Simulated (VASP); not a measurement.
A run of VASP 6.6.1 is set up as follows.

Contents of INCAR:

```
SYSTEM = CdTe
ALGO = Normal
EDIFF = 1E-6
ENCUT = 500
GGA_COMPAT = .FALSE.
ISIF = 2
ISMEAR = 0
LASPH = .TRUE.
LCHARG = .FALSE.
LREAL = .FALSE.
LWAVE = .FALSE.
NBANDS = 16
NELM = 120
PREC = Accurate
SIGMA = 0.02
```

KPOINTS

```
k-points
0
G
  10 10 10
  0 0 0
```

POSCAR

```
CdTe
1.0
    0.0000000000      3.2045939769      3.2045939769
    3.2045939769      0.0000000000      3.2045939769
    3.2045939769      3.2045939769      0.0000000000
Cd Te
1 1
Direct
    0.0000000000      0.0000000000      0.0000000000
    0.7500000000      0.7500000000      0.7500000000
```

Potentials or basis: VASP PAW LDA potentials, release 64 (Cd, Te).

The run is started by

```console
$ cat potpaw_LDA.64/Cd/POTCAR potpaw_LDA.64/Te/POTCAR > POTCAR
$ mpirun -np 1 vasp_std > vasp.out
```

Q: Estimate the pressure.

A: 0.3 GPa.

Q: Estimate the band gap on the k mesh.

A: 0.66 eV.

Caveat: semilocal functionals underestimate gaps, and a narrow one can read as zero; spin-orbit coupling is left out, which moves the levels of the heavy elements.

Time and hardware: the LDA single point behind this (2 atoms in its input) took 28 s on one MPI rank of Intel Xeon 8481C. The host was shared with other jobs.
